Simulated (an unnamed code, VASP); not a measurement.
# Two plane-wave programs on LaMg2

```
La Mg
1.0
     0.00000    4.28295    4.28295
     4.28295    0.00000    4.28295
     4.28295    4.28295    0.00000
La Mg
2 4
Direct
  0.75000 0.75000 0.75000
  0.50000 0.50000 0.50000
  0.12500 0.12500 0.12500
  0.62500 0.12500 0.12500
  0.12500 0.12500 0.62500
  0.12500 0.62500 0.12500
```

Alike in both runs: functional LDA; k mesh 8 × 8 × 8; occupations gaussian, width 0.1 eV; no spin polarisation.

The unnamed code relaxed the structure, and its values are those at the end. VASP's run is a single point on that final structure, the one shown.

```csv
,VASP,unnamed code
version,VASP 6.6.1,unnamed code
potentials or method,"VASP PAW LDA potentials, release 64 (La, Mg)","scalar-relativistic, plane waves, PAW"
plane-wave cutoff (eV),520,420
valence electrons in the cell,30,62
```

The unnamed code gave:

```
gap on the k mesh at the Fermi level (eV) : none
pressure (GPa)                            : 0.0
```

Q: What did VASP give for the same quantities?

A: gap on the k mesh at the Fermi level (eV): none; pressure (GPa): -0.4.

LDA's correlation is that of Perdew and Zunger in VASP and of Perdew and Wang (1992) in the unnamed code. A gap of «none» marks a metal or a gap that the smearing closes. VASP's potentials hold 30 valence electrons a cell and the unnamed code's 62, so a difference there can come from the potentials and not from the codes.

Spin-orbit coupling is off throughout.

How long it took:

- unnamed code: 57 s of wall time on 1 thread of an Arm Neoverse V1, started by `dft run input.yaml --threads 1 --pin off --max-ram 3072MiB --backend cpu --events-out ev --progress --plain --runs-dir out`.

Each time is that of a single run on a host shared with other jobs, which can slow it. The unnamed code's time covers its whole relaxation, of 5 steps. The unnamed code was a development build. These times show the scale of the cost.
